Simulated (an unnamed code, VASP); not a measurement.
**LiBr: VASP beside the unnamed code**

```
CELL_PARAMETERS angstrom
0.00000 2.71347 2.71347
2.71347 0.00000 2.71347
2.71347 2.71347 0.00000
ATOMIC_POSITIONS crystal
Br 0.50000 0.50000 0.50000
Li 0.00000 0.00000 0.00000
```

Change from the starting cell: volume scaled by 0.96.

Alike in both runs: task single point; functional PBEsol; k mesh 8 × 8 × 8; occupations fermi-dirac, width 0.05 eV; no spin polarisation.

```csv
,VASP,unnamed code
version,VASP 6.6.1,unnamed code
potentials or method,"VASP PAW PBE potentials, release 64 (Br, Li_sv), cutoff 750 eV","all-electron LAPW, scalar-relativistic"
```

The unnamed code gave:

```
gap on the k mesh at the Fermi level (eV) : 4.94
least direct gap on the mesh (eV)         : 4.94
pressure (GPa)                            : -0.3
```

Task: What did VASP give for the same quantities?

Result: gap on the k mesh at the Fermi level (eV): 4.95; least direct gap on the mesh (eV): 4.95; pressure (GPa): -0.3.

VASP's potentials were made for PBE, not for PBEsol. The unnamed code ran all-electron here, and VASP with PAW potentials.

Cost of the runs:

- unnamed code: 3.2 s of wall time on 1 thread of an Arm Neoverse V2, started by `dft run input.yaml --threads 1 --pin off --max-ram 3072MiB --backend cpu --events-out ev --progress --plain --runs-dir out`.

Each run was timed once on a host shared with other jobs, which can slow it. A run may also have computed things that aren't shown. The unnamed code was a development build.
